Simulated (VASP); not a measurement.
Set up this calculation in VASP 6.6.1, as the native input.

```yaml
Task: single point
Functional: PBE
Potentials_or_basis: VASP PAW PBE potentials, release 64 (Ho_3, Hg, F), 4f in core
Cutoff: 600 eV
k_mesh: 10 × 10 × 10
Occupations: gaussian, width 0.1 eV
Spin: no spin polarisation
Dipole_correction: no
Further_INCAR_settings: ALGO = Normal; EDIFF = 1e-06; NBANDS = 34
```

The structure of HoHgF4 lies in POSCAR:

```
HoHgF4
1.0
    0.0000000000      3.4230224668      3.4230224668
    3.4230224668      0.0000000000      3.4230224668
    3.4230224668      3.4230224668      0.0000000000
Ho Hg F
1 1 4
Direct
    0.7500000000      0.7500000000      0.7500000000
    0.5000000000      0.5000000000      0.5000000000
    0.1241734276      0.1241734276      0.1241734276
    0.1241734276      0.1241734276      0.6274797172
    0.6274797172      0.1241734276      0.1241734276
    0.1241734276      0.6274797172      0.1241734276
```

The cell was generated, and may not be a known phase.

One way to write it, as run:

INCAR

```
ALGO = Normal ; EDIFF = 1E-6
ENCUT = 600 ; GGA = PE
GGA_COMPAT = False ; ISIF = 2
ISMEAR = 0 ; LASPH = True
LCHARG = True ; LELF = True
LMAXMIX = 6 ; LREAL = False
LVHAR = True ; LWAVE = False
NBANDS = 34 ; NELM = 200
PREC = Accurate ; SIGMA = 0.1
```

KPOINTS

```
k-points
0
Gamma
  10 10 10
```

Potentials or basis: VASP PAW PBE potentials, release 64 (Ho_3, Hg, F), 4f in core.

The run is started by

```console
$ cat potpaw_PBE.64/Ho_3/POTCAR potpaw_PBE.64/Hg/POTCAR potpaw_PBE.64/F/POTCAR > POTCAR
$ mpirun -np 1 vasp_std > vasp.out
```

It gave:

```json
{"Pressure": "-0.4 GPa", "Largest force": "0.013 eV/Å", "Band gap on the k mesh": "zero (an odd number of electrons rules out a gap without spin polarisation)"}
```

Caveat: spin-orbit coupling is left out, which moves the levels of the heavy elements; the 4f electrons are frozen in the core, so they carry no moment and show no levels; an odd number of electrons without spin polarisation forces a metal; a magnetic or distorted state may lie lower; the run has no spin polarisation.

It took 2.1 min on 1 thread of Intel(R) Xeon(R) Platinum 8488C (Sapphire Rapids), on a shared host, peak memory 0.34 GiB.
